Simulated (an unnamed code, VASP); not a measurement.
## Hf5S3: VASP beside the unnamed code

```
CELL_PARAMETERS angstrom
4.92114 0.00000 0.00000
-2.46057 4.26183 0.00000
0.00000 0.00000 7.79786
ATOMIC_POSITIONS crystal
Hf 0.33333 0.66667 0.30608
Hf 0.66667 0.33333 0.30608
Hf 0.66667 0.33333 0.69392
Hf 0.33333 0.66667 0.69392
Hf 0.00000 0.00000 0.00000
S 0.33333 0.66667 0.00000
S 0.66667 0.33333 0.00000
S 0.00000 0.00000 0.50000
```

Alike in both runs: functional PBE; k mesh 4 × 4 × 2; occupations gaussian, width 0.2 eV; no spin polarisation.

The unnamed code relaxed the structure, and its values are those at the end. VASP's run is a single point on that final structure, the one shown.

|  | VASP | unnamed code |
| --- | --- | --- |
| version | VASP 6.6.1 | unnamed code |
| potentials or method | VASP PAW PBE potentials, release 64 (Hf_pv, S) | scalar-relativistic, plane waves, PAW |
| plane-wave cutoff (eV) | 500 | 420 |
| valence electrons in the cell | 68 | 148 |

The unnamed code gave:

| Item | Value |
| --- | --- |
| gap on the k mesh at the Fermi level (eV) | none |
| pressure (GPa) | 0.0 |
| rms of the force components (eV/Å) | 0.003 |

Q: Estimate VASP's values.

A: gap on the k mesh at the Fermi level (eV): none; pressure (GPa): -0.5; rms of the force components (eV/Å): 0.012.

A gap of «none» marks a metal or a gap that the smearing closes. VASP's potentials hold 68 valence electrons a cell and the unnamed code's 148, so a difference there can come from the potentials and not from the codes.

The k mesh is coarse, so the values compare programs but aren't converged. Neither program's run includes spin-orbit coupling.

How long it took:

- unnamed code: 167 s of wall time on 1 thread of an AMD EPYC 7571, started by `dft run input.yaml --threads 1 --pin off --max-ram 2560MiB --backend cpu --events-out ev --progress --plain --runs-dir out`.

Each run was timed once on a host shared with other jobs, which can slow it. The unnamed code's time covers its whole relaxation, of 6 steps. The unnamed code was a development build. These times show the scale of the cost.
